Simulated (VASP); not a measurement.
# CaMg2 in VASP: a series of runs

Runs on CaMg2. Level: LDA. Tasks: single point.

All numbers are computed with VASP 6.6.1; they aren't measurements. Logs are shortened: lines on timing, memory, paths and dates and some standing lists are left out, and cuts for length are marked.

### Step 1. The cell of the first run

It takes space group P-62m (No. 189, hexagonal). Conventional cell: a = 6.005 Å, b = 6.005 Å, c = 5.535 Å, α = 90.00°, β = 90.00°, γ = 120.00°. Within 4.6 Å of Ca (site symmetry -6) lie 9 Mg at 3.46 to 3.47 Å and 3 Ca at 3.47 Å. Mg (site symmetry m2m) has 8 Mg at 3.21 to 3.60 Å and 4 Ca at 3.46 Å within 4.2 Å. Mg (site symmetry -62m) has 6 Mg at 3.33 Å and 6 Ca at 3.47 Å within 4.4 Å.

### Step 2. Single point, LDA

File INCAR:

```
SYSTEM = CaMg2
ALGO = Normal
EDIFF = 1E-6
ENCUT = 520
GGA = CA
ISIF = 2
ISMEAR = -1
LASPH = .TRUE.
LCHARG = .FALSE.
LREAL = .FALSE.
LWAVE = .FALSE.
NBANDS = 23
NELM = 60
PREC = Accurate
SIGMA = 0.1
```

File KPOINTS:

```
k-points
0
G
  4 4 4
  0 0 0
```

File POSCAR:

```
CaMg2
1.0
    6.0045540000      0.0000000000      0.0000000000
   -3.0022770000      5.2000960000      0.0000000000
    0.0000000000      0.0000000000      5.5348020000
Ca Mg
2 4
Direct
    0.3333333333      0.6666666667      0.5000000000
    0.6666666667      0.3333333333      0.5000000000
    0.6915410000      0.0000000000      0.0000000000
    0.0000000000      0.6915410000      0.0000000000
    0.3084590000      0.3084590000      0.0000000000
    0.0000000000      0.0000000000      0.5000000000
```

Potentials or basis: VASP PAW LDA potentials, release 64 (Ca_sv, Mg).

Command:

```sh
cat potpaw_LDA.64/Ca_sv/POTCAR potpaw_LDA.64/Mg/POTCAR > POTCAR
mpirun -np 1 vasp_std > vasp.out
```

OUTCAR:

```text
SYSTEM = CaMg2
   EDIFF = 1E-6
   ENCUT = 520
   GGA = CA
   ISIF = 2
   ISMEAR = -1
   LASPH = .TRUE.
   LREAL = .FALSE.
   NELM = 60
   PREC = Accurate

 ion  position               nearest neighbor table
   1  0.333  0.667  0.500-
   2  0.667  0.333  0.500-
   3  0.692  0.000  0.000-   5 3.21   4 3.21   6 3.33   6 3.33   4 3.60   5 3.60   5 3.60   4 3.60

   4  0.000  0.692  0.000-   5 3.21   3 3.21   6 3.33   6 3.33   3 3.60   5 3.60   5 3.60   3 3.60

   5  0.308  0.308  0.000-   4 3.21   3 3.21   6 3.33   6 3.33   3 3.60   4 3.60   4 3.60   3 3.60

   6  0.000  0.000  0.500-   4 3.33   5 3.33   4 3.33   5 3.33   3 3.33   3 3.33

  LATTYP: Found a hexagonal cell.
 ALAT       =     6.0045540000
 C/A-ratio  =     0.9217673786

  Lattice vectors:

 A1 = (   6.0045540000,   0.0000000000,   0.0000000000)
 A2 = (  -3.0022770000,   5.2000960000,   0.0000000000)
 A3 = (   0.0000000000,   0.0000000000,   5.5348020000)

Analysis of symmetry for initial positions (statically):
=====================================================================
 Subroutine PRICEL returns:
 Original cell was already a primitive cell.

 Routine SETGRP: Setting up the symmetry group for a
 hexagonal supercell.

 Subroutine GETGRP returns: Found 12 space group operations
 (whereof 12 operations were pure point group operations)
 out of a pool of 24 trial point group operations.

The static configuration has the point symmetry D_3h.

Analysis of symmetry for dynamics (positions and initial velocities):
=====================================================================
 Subroutine PRICEL returns:
 Original cell was already a primitive cell.

 Routine SETGRP: Setting up the symmetry group for a
 hexagonal supercell.

 Subroutine GETGRP returns: Found 12 space group operations
 (whereof 12 operations were pure point group operations)
 out of a pool of 24 trial point group operations.

The dynamic configuration has the point symmetry D_3h.

 Subroutine INISYM returns: Found 12 space group operations
 (whereof 12 operations are pure point group operations),
 and found     1 'primitive' translations

----------------------------------------------------------------------------------------

                                     Primitive cell

  volume of cell :     172.8201

[... 82 lines left out ...]
   NELM   =     60;   NELMIN=  2; NELMDL= -5     # of ELM steps
   EDIFF  = 0.1E-05   stopping-criterion for ELM
   LREAL  =      F    real-space projection
   EDIFFG = 0.1E-04   stopping-criterion for IOM
   NSW    =      0    number of steps for IOM
   IBRION =     -1    ionic relax: 0-MD 1-quasi-New 2-CG
   NFREE  =      0    steps in history (QN), initial steepest desc. (CG)
   ISIF   =      2    stress and relaxation
   ISYM   =      2    0-nonsym 1-usesym 2-fastsym
   POTIM  = 0.5000    time-step for ionic-motion
   TEBEG  =    0.0;   TEEND  =   0.0 temperature during run
   PSTRESS=    0.0 pullay stress
   NELECT =      28.0000    total number of electrons
   NUPDOWN=      -1.0000    fix difference up-down
   EMIN   =  10.00;   EMAX   =-10.00  energy-range for DOS
   EFERMI =   0.00;   METHOD = LEGACY
   ISMEAR =    -1;   SIGMA  =   0.10  broadening in eV -4-tet -1-fermi 0-gaus
   EFERMI_NEDOS =   21; number of points for ismear=-14 and -15
   IALGO  =     38    algorithm
   IMIX   =      4    mixing-type and parameters
     AMIX     =   0.40;   BMIX     =  1.00
     AMIX_MAG =   1.60;   BMIX_MAG =  1.00
  volume/ion in A,a.u.               =      28.80       194.37
  Fermi-wavevector in a.u.,A,eV,Ry     =   0.892475  1.686533 10.837201  0.796512
  Thomas-Fermi vector in A             =   2.014429
   LORBIT       =      0    0 simple, 1 ext, 2 COOP (PROOUT), +10 PAW based schemes
   GGA     = CA    functional components
   LHFCALC =     F    Hartree Fock is set to
   AEXX    =    0.0000 exact exchange contribution
   IVDW    =     0    specifies the selected vdW correction
   LEPSILON=     F    determine dielectric tensor
   LRPA    =     F    only Hartree local field effects (RPA)
 non-spin polarized calculation
  energy-cutoff  :      520.00
  volume of cell :      172.82
 maximum number of plane-waves:      4676
 NGX is ok and might be reduce to    48
   NGX = 23   NGY = 23   NGZ = 21

 number of electron      27.9999996 magnetization

 Free energy of the ion-electron system (eV)
  ---------------------------------------------------
  ext. energy  EPLUGINS =         0.00000000
  ---------------------------------------------------
  free energy    TOTEN  =       -11.81904580 eV

  energy without entropy =      -11.71383258  energy(sigma->0) =      -11.76643919

 E-fermi :   2.0936     XC(G=0):  -8.4245

 val. band max:        2.0359963205   @ k =   0.0000   0.0000   0.2500
 cond. band min:       2.0948158016   @ k =   0.0000   0.0000   0.0000
 fundamental gap:      0.0588194811
 Fermi energy:         2.0935501988

 k-point     1 :       0.0000    0.0000    0.0000
  band No.  band energies     occupation
      1     -39.0235      2.00000
      2     -38.9887      2.00000
      3     -20.4252      2.00000
      4     -20.4252      2.00000
      5     -20.3247      2.00000
      6     -20.2811      2.00000
[... 301 lines left out ...]
     22       4.5958      0.00000
     23       5.2303      0.00000

------------------------ aborting loop because EDIFF is reached ----------------------------------------

  FORCE on cell =-STRESS in cart. coord.  units (eV):
  Direction    XX          YY          ZZ          XY          YZ          ZX
  --------------------------------------------------------------------------------------
  -------------------------------------------------------------------------------------
  Total       -2.2057349     -2.2057346     -2.8381188      0.0000000      0.0000000      0.0000000
  in kB      -20.4488876    -20.4488852    -26.3115810      0.0000000      0.0000000      0.0000000
  external PRESSURE =     -22.4031179 kB  Pullay stress =       0.0000000 kB

 VOLUME and BASIS-vectors are now :
 -----------------------------------------------------------------------------
  energy-cutoff  :      520.00
  volume of cell :      172.82
      direct lattice vectors                 reciprocal lattice vectors
     6.004554000  0.000000000  0.000000000     0.166540263  0.096152071  0.000000000
    -3.002277000  5.200096000  0.000000000     0.000000000  0.192304142  0.000000000
     0.000000000  0.000000000  5.534802000     0.000000000  0.000000000  0.180674937

 POSITION                                       TOTAL-FORCE (eV/Angst)
 -----------------------------------------------------------------------------------
     -0.00000      3.46673      2.76740        -0.000000      0.000000      0.000000
      3.00228      1.73337      2.76740        -0.000000      0.000000      0.000000
      4.15240      0.00000      0.00000        -0.005410      0.000000      0.000000
     -2.07620      3.59608      0.00000         0.002705     -0.004685      0.000000
      0.92608      1.60402      0.00000         0.002705      0.004685     -0.000000
      0.00000      0.00000      2.76740        -0.000000      0.000000      0.000000
 -----------------------------------------------------------------------------------
    total drift:                                0.000000      0.000000     -0.000000

  FREE ENERGIE OF THE ION-ELECTRON SYSTEM (eV)
  ---------------------------------------------------
  free  energy   TOTEN  =       -11.8190457958 eV

  energy  without entropy=      -11.7138325810  energy(sigma->0) =      -11.76643919
```

stdout:

```text
POSCAR found type information on POSCAR CaMg
 POSCAR found :  2 types and       6 ions
 scaLAPACK will be used
 LDA part: xc-table for (Slater(with rela. corr.)+CA(PZ))
 , standard interpolation
 POSCAR, INCAR and KPOINTS ok, starting setup
 FFT: planning ... GRIDC
 FFT: planning ... GRID_SOFT
 FFT: planning ... GRID
 WAVECAR not read
 entering main loop
```

It took 42 s on 1 thread of Intel Xeon Platinum 8259CL at 2.50GHz (Skylake/Cascade Lake), shared host; peak memory 0.25 GiB.

Results:

* Free energy: -11.8190 eV
* Pressure: -2.2 GPa
* Largest force: 0.005 eV/Å
* Band gap on the k mesh: zero (band 14 reaches 2.28 eV, above the bottom of band 15 at 1.85 eV)

Forces on the atoms (eV/Å):
```
Ca   0.000  0.000  0.000
Ca   0.000  0.000  0.000
Mg  -0.005  0.000  0.000
Mg   0.003 -0.005  0.000
Mg   0.003  0.005  0.000
Mg   0.000  0.000  0.000
```

Levels at points of the mesh, in eV from the Fermi level:
```
           k point  band 12  band 13  band 14  band 15  band 16  band 17
(0.00, 0.00, 0.00)    -0.92    -0.78    -0.16     0.00     0.00     0.04
(0.50, 0.00, 0.00)    -1.39    -0.47     0.15     0.44     0.55     0.74
(0.00, 0.00, 0.50)    -0.16    -0.15    -0.15     0.16     0.33     0.33
(0.50, 0.00, 0.50)    -2.20    -1.19    -0.61    -0.25     0.18     1.39
```

### Step 3. Single point, LDA

File INCAR:

```
SYSTEM = CaMg2
PREC = Accurate
ENCUT = 520
EDIFF = 1E-7
ISMEAR = -1
SIGMA = 0.1
LREAL = .False.
LASPH = .True.
NELM = 80
ALGO = Normal
ISIF = 2
LWAVE = .False.
LCHARG = .False.
NBANDS = 23
```

File KPOINTS:

```
Automatic mesh
0
Gamma
  4 4 4
  0 0 0
```

POSCAR: that of step 2 with these lines changed.

```diff
@@ -9,3 +9,3 @@
     0.3333333333      0.6666666667      0.5000000000
-    0.6666666667      0.3333333333      0.5000000000
+    0.6570514596      0.3141029191      0.5000000000
     0.6915410000      0.0000000000      0.0000000000
```

Potentials or basis: VASP PAW LDA potentials, release 64 (Ca_sv, Mg).

Command:

```sh
cat potpaw_LDA.64/Ca_sv/POTCAR potpaw_LDA.64/Mg/POTCAR > POTCAR
mpirun -np 1 vasp_std > vasp.out
```

Run time: 1.7 min. Hardware: 1 thread of Intel Xeon Platinum 8259CL at 2.50GHz (Skylake/Cascade Lake), shared host; peak memory 0.3 GiB.

Results (log left out):

| Quantity | Value |
| --- | --- |
| Free energy | -11.8033 eV |
| Pressure | -2.2 GPa |
| Largest force | 0.316 eV/Å |
| Band gap on the k mesh | zero (band 14 reaches 2.31 eV, above the bottom of band 15 at 1.83 eV) |

Forces in eV/Å, atoms in the order of the input:
```
Ca   0.021 -0.173  0.000
Ca  -0.007  0.316  0.000
Mg   0.010 -0.027  0.000
Mg  -0.007 -0.035  0.000
Mg  -0.001 -0.004  0.000
Mg  -0.016 -0.078  0.000
```

Stress tensor (GPa, compression positive):
```
-2.18 -0.14  0.00
-0.14 -1.85  0.00
 0.00  0.00 -2.62
```

Levels at points of the mesh, in eV from the Fermi level:
| k point | band 12 | band 13 | band 14 | band 15 | band 16 | band 17 |
| --- | --- | --- | --- | --- | --- | --- |
| (0.00, 0.00, 0.00) | -0.91 | -0.78 | -0.16 | 0.00 | 0.00 | 0.05 |
| (0.50, 0.00, 0.00) | -1.40 | -0.47 | 0.14 | 0.46 | 0.55 | 0.72 |
| (0.00, 0.50, 0.00) | -1.40 | -0.48 | 0.19 | 0.42 | 0.55 | 0.76 |
| (0.50, 0.50, 0.00) | -1.38 | -0.48 | 0.13 | 0.45 | 0.54 | 0.75 |
| (0.00, 0.00, 0.50) | -0.17 | -0.15 | -0.09 | 0.16 | 0.28 | 0.38 |
| (0.50, 0.00, 0.50) | -2.21 | -1.20 | -0.61 | -0.21 | 0.17 | 1.43 |
| (0.00, 0.50, 0.50) | -2.18 | -1.18 | -0.61 | -0.26 | 0.16 | 1.31 |
| (0.50, 0.50, 0.50) | -2.21 | -1.19 | -0.61 | -0.26 | 0.22 | 1.44 |

### Step 4. Single point, LDA

File INCAR:

```
PREC = Accurate
ENCUT = 520
EDIFF = 1E-7
ISMEAR = -1
SIGMA = 0.1
LREAL = False
LASPH = True
NELM = 80
ALGO = Normal
ISIF = 2
LWAVE = False
LCHARG = False
NBANDS = 23
```

File KPOINTS:

```
regular mesh
0
Gamma
  4 4 4
```

POSCAR: that of step 3 with these lines changed.

```diff
@@ -9,3 +9,3 @@
     0.3333333333      0.6666666667      0.5000000000
-    0.6570514596      0.3141029191      0.5000000000
+    0.6618590631      0.3237181262      0.5000000000
     0.6915410000      0.0000000000      0.0000000000
```

Command:

```sh
cat potpaw_LDA.64/Ca_sv/POTCAR potpaw_LDA.64/Mg/POTCAR > POTCAR
mpirun -np 1 vasp_std > vasp.out
```

Wall time 1.7 min (1 thread of Intel Xeon Platinum 8259CL at 2.50GHz (Skylake/Cascade Lake), shared host); peak memory 0.3 GiB.

It converged, with:

* Free energy: -11.8151 eV
* Pressure: -2.2 GPa
* Largest force: 0.157 eV/Å
* Band gap on the k mesh: zero (band 14 reaches 2.29 eV, above the bottom of band 15 at 1.84 eV)

Forces on the atoms (eV/Å):
```
Ca   0.010 -0.083  0.000
Ca  -0.002  0.157  0.000
Mg   0.002 -0.013  0.000
Mg  -0.003 -0.020  0.000
Mg   0.000  0.000  0.000
Mg  -0.008 -0.041  0.000
```

Stress tensor (GPa, compression positive):
```
-2.12 -0.07  0.00
-0.07 -1.96  0.00
 0.00  0.00 -2.63
```

Levels at points of the mesh, in eV from the Fermi level:
```csv
k point,band 11,band 12,band 13,band 14,band 15,band 16,band 17,band 18
"(0.00, 0.00, 0.00)",-0.92,-0.92,-0.78,-0.16,0.00,0.00,0.05,1.25
"(0.50, 0.00, 0.00)",-1.73,-1.40,-0.47,0.14,0.45,0.55,0.73,1.15
"(0.00, 0.50, 0.00)",-1.74,-1.40,-0.47,0.17,0.43,0.55,0.75,1.08
"(0.50, 0.50, 0.00)",-1.74,-1.39,-0.47,0.14,0.45,0.55,0.75,1.16
"(0.00, 0.00, 0.50)",-0.17,-0.17,-0.16,-0.12,0.16,0.30,0.35,1.07
"(0.50, 0.00, 0.50)",-3.02,-2.21,-1.19,-0.61,-0.23,0.18,1.41,2.11
"(0.00, 0.50, 0.50)",-3.03,-2.19,-1.19,-0.61,-0.26,0.17,1.35,2.15
"(0.50, 0.50, 0.50)",-3.02,-2.21,-1.19,-0.61,-0.25,0.20,1.41,2.11
```
